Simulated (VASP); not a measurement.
A run of VASP 6.6.1 is set up as follows.

Contents of INCAR:

```
PREC = Accurate ; ENCUT = 520
EDIFF = 1E-7 ; ISMEAR = 0
SIGMA = 0.1 ; LREAL = False
LASPH = True ; NELM = 120
ALGO = Normal ; ISIF = 2
LWAVE = False ; LCHARG = False
LDIPOL = True ; IDIPOL = 3
DIPOL = 0.5 0.5 0.364 ; GGA = PE
IBRION = 2 ; NSW = 36
EDIFFG = -0.025 ; GGA_COMPAT = False
NELMIN = 4 ; NELMDL = -8
KPAR = 4
```

The input KPOINTS:

```
regular mesh
0
Gamma
  9 6 1
```

File POSCAR:

```
Ti6C
1.0
    2.8319727860      0.0000000000      0.0000000000
    0.0000000000      4.5793473380      0.0000000000
    0.0000000000      0.0000000000     22.0506909065
Ti C
6 1
Selective dynamics
Direct
    0.5000000000      0.0000000000      0.1814002118  F F F
    0.0000000000      0.5000000000      0.2413504290  F F F
    0.5000000000      0.0000000000      0.3013006462  F F F
    0.5000000000      0.5000000000      0.3625816208  F F F
    0.0000000000      0.0000000000      0.4208167734  F F F
    0.5000000000      0.5000000000      0.4784743912  F F F
    0.6666666667      0.5000000000      0.5626814891  F F T
```

Potentials or basis: VASP PAW PBE potentials, release 64 (Ti_sv, C).

The run is started by

```bash
$ cat potpaw_PBE.64/Ti_sv/POTCAR potpaw_PBE.64/C/POTCAR > POTCAR
$ mpirun -np 4 vasp_std > vasp.out
```

**Question.** Estimate the band gap on the k mesh.

**Answer.** Zero (bands 38 and 39 overlap by 0.28 eV).

**Question.** Predict the energy gained by relaxing.

**Answer.** 5.1 meV/atom.

The path:
```tsv
step	energy change (eV)	largest force on free atoms (eV/Å)	pressure (GPa)
1	0.0000	0.8629	-1.79
2	-0.0273	0.4363	-1.56
3	-0.0354	0.0028	-1.34
```

The PBE relaxation behind this (7 atoms in its input) needed 7.2 min (wall time) on 4 MPI ranks of Intel Xeon Platinum 8488C (Sapphire Rapids). The host was shared with other jobs, which can slow a run.
